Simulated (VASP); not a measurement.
# Fe: single point with revPBE

Fe:

```xyz
1
Lattice="0.0000 1.6620 1.6620 1.6620 0.0000 1.6620 1.6620 1.6620 0.0000" Properties=species:S:1:pos:R:3 pbc="T T T"
Fe    0.0000    0.0000    0.0000
```

This cell differs from its parent crystal: volume scaled by 0.88.

```yaml
Program: VASP 6.6.1
Task: single point
Functional: revPBE
Potentials_or_basis: VASP PAW PBE potentials, release 64 (Fe)
Cutoff: 520 eV
k_mesh: 17 × 17 × 17
Occupations: fermi-dirac, width 0.1 eV
Spin: no spin polarisation
Dipole_correction: no
Further_INCAR_settings: ALGO = Normal; EDIFF = 1e-07; NBANDS = 10
```

```json
{
 "Pressure": "45.2 GPa",
 "Band gap on the k mesh": "zero (band 4 reaches 9.64 eV, above the bottom of band 5 at 7.29 eV)"
}
```

Levels at points of the mesh, in eV from the Fermi level:
```tsv
k point	band 1	band 2	band 3	band 4	band 5	band 6	band 7	band 8
(0.00, 0.00, 0.00)	-9.47	-1.91	-1.91	-1.91	-0.09	-0.09	24.19	30.54
```

It took 8.5 s on 1 thread of Intel(R) Xeon(R) Platinum 8559C (Emerald Rapids), on a shared host, peak memory 0.13 GiB.

Caveat: the PAW data sets were made with another functional, which shifts forces and pressure a little; the run has no spin polarisation. Spin polarisation is off, so any magnetic state and its effect on volume and gap are missing.
